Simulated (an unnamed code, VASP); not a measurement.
**One calculation of Na3Cl, two programs**

```
Cl Na
1.0
     3.50951    0.00000    0.00000
     0.00000    3.50951    0.00000
     0.00000    0.00000    9.54979
Cl Na
1 3
Direct
  0.00000 0.00000 0.00000
  0.50000 0.50000 0.17433
  0.50000 0.50000 0.82567
  0.00000 0.00000 0.50000
```

Change from the starting cell: volume scaled by 1.02.

Alike in both runs: task single point; functional PBEsol; k mesh 8 × 8 × 3; occupations fermi-dirac, width 0.05 eV; no spin polarisation.

|  | VASP | unnamed code |
| --- | --- | --- |
| version | VASP 6.6.1 | unnamed code |
| potentials or method | VASP PAW PBE potentials, release 64 (Cl, Na_pv), cutoff 520 eV | all-electron LAPW, scalar-relativistic |

|  | VASP | unnamed code | unnamed code less VASP |
| --- | --- | --- | --- |
| gap on the k mesh at the Fermi level (eV) | none | none | - |
| pressure (GPa) | -0.2 | -0.2 | +0.02 |
| rms of the force components (eV/Å) | 0.020 | 0.018 | -0.0016 |

VASP's potentials were made for PBE, not for PBEsol. Atom by atom the forces differ by 0.002 eV/Å (rms over components). A gap of «none» marks a metal or a gap that the smearing closes. The unnamed code ran all-electron here, and VASP with PAW potentials.

Time and hardware:

- unnamed code: 5.3 s of wall time on 2 threads of an Arm Neoverse V2, started by `dft run input.yaml --threads 2 --pin off --max-ram 8192MiB --backend cpu --events-out ev --progress --plain --runs-dir out`.

Each time is that of a single run on a shared host, so it is rough. A run may also have computed things that aren't shown. The unnamed code was a development build. These times show the scale of the cost.
